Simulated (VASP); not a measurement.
Set up this calculation in VASP 6.6.1, as the native input.

```
Task                   : single point
Functional             : PBE
Potentials or basis    : VASP PAW PBE potentials, release 64 (V_sv, O)
Cutoff                 : 600 eV
k mesh                 : 4 × 4 × 6
Occupations            : fermi-dirac, width 0.05 eV
Spin                   : collinear spin, ferromagnetic start
Starting moments       : [2.0, 2.0, 0.0, 0.0, 0.0, 0.0] μB
Dipole correction      : no
Further INCAR settings : ALGO = Normal; EDIFF = 1e-06; NBANDS = 38
```

The structure of VO2 lies in POSCAR:

```
VO2
1.0
    4.5072020454      0.0000000000      0.0000000000
    0.0000000000      4.5072020454      0.0000000000
    0.0000000000      0.0000000000      3.0444500000
V O
2 4
Direct
    0.5000000000      0.5000000000      0.5000000000
    0.0000000000      0.0000000000      0.0000000000
    0.2003580000      0.7996420000      0.5000000000
    0.7996420000      0.2003580000      0.5000000000
    0.7003580000      0.7003580000      0.0000000000
    0.2996420000      0.2996420000      0.0000000000
```

The input as run:

INCAR

```
PREC = Accurate
ENCUT = 600
EDIFF = 1E-6
ISMEAR = -1
SIGMA = 0.05
LREAL = F
LASPH = T
NELM = 200
ALGO = Normal
ISIF = 2
LWAVE = F
LCHARG = F
ISPIN = 2
MAGMOM = 2 2 0 0 0 0
LORBIT = 11
LMAXMIX = 4
GGA = PE
NBANDS = 38
GGA_COMPAT = F
```

KPOINTS

```
regular mesh
0
Gamma
  4 4 6
```

Potentials or basis: VASP PAW PBE potentials, release 64 (V_sv, O).

The run is started by

```bash
$ cat potpaw_PBE.64/V_sv/POTCAR potpaw_PBE.64/O/POTCAR > POTCAR
$ mpirun -np 1 vasp_std > vasp.out
```

It gave:

```yaml
Pressure: -8.4 GPa
Largest_force: 0.224 eV/Å
Band_gap_on_the_k_mesh: zero (filled and empty bands overlap)
Net_moment: 2.00 μB per cell
Site_moments: V +1.09; O -0.07 μB
Valence_electrons_inside_the_program's_atomic_spheres: V 11.39; O 5.02
```

Caveat: the stress differs along the axes, from -20 to -3 GPa; semilocal functionals often make such compounds metallic where correlation or magnetic order opens a gap, which also shifts bond lengths.

Run time: 95 s on 1 thread of Intel(R) Xeon(R) Platinum 8375C CPU @ 2.90GHz (Ice Lake), with other jobs on the host, peak memory 0.26 GiB.
